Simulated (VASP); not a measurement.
Input of a VASP 6.6.1 run:

The input INCAR:

```
ALGO = Normal
EDIFF = 1E-6
EDIFFG = -0.01
ENCUT = 600
GGA = PE
IBRION = 2
ISIF = 4
ISMEAR = 0
LASPH = True
LCHARG = False
LREAL = False
LWAVE = False
NELM = 100
NSW = 60
PREC = Accurate
SIGMA = 0.05
```

Contents of KPOINTS:

```
k-points
0
Gamma
  6 6 6
```

POSCAR

```
CsLiAcO3
1.0
    3.2416460680      1.8715652299      3.1904462746
   -3.2416460680      1.8715652299      3.1904462746
    0.0000000000     -3.7431304599      3.1904462745
Ac Cs Li O
1 1 1 3
Direct
    0.5396283206      0.5396283206      0.5396283206
    0.9438206540      0.9438206540      0.9438206540
    0.2550055962      0.2550055962      0.2550055962
    0.4917262675      0.0285782344      0.4917262675
    0.4917262675      0.4917262675      0.0285782344
    0.0285782344      0.4917262675      0.4917262675
```

Potentials or basis: VASP PAW PBE potentials, release 64 (Ac, Cs_sv, Li_sv, O).

Launch:

```console
$ cat potpaw_PBE.64/Ac/POTCAR potpaw_PBE.64/Cs_sv/POTCAR potpaw_PBE.64/Li_sv/POTCAR potpaw_PBE.64/O/POTCAR > POTCAR
$ mpirun -np 1 vasp_std > vasp.out
```

Question: Estimate the band gap on the k mesh.

Answer: Zero (an odd number of electrons rules out a gap without spin polarisation).

Stress tensor (GPa, compression positive):
```
-0.02  0.00  0.00
 0.00 -0.02  0.00
 0.00  0.00 -0.10
```

Caveat: the cutoff is under 1.25 times the usual one of these potentials, so pressure, stress and relaxed cells hold a basis-set (Pulay) error; spin-orbit coupling is left out, which moves the levels of the heavy elements; an odd number of electrons without spin polarisation forces a metal; a magnetic or distorted state may lie lower.

The PBE cell relaxation behind this (6 atoms in its input) took 4 min of wall time on one MPI rank of Intel Xeon 6975P-C (Granite Rapids). The host was shared, so the time is rough.
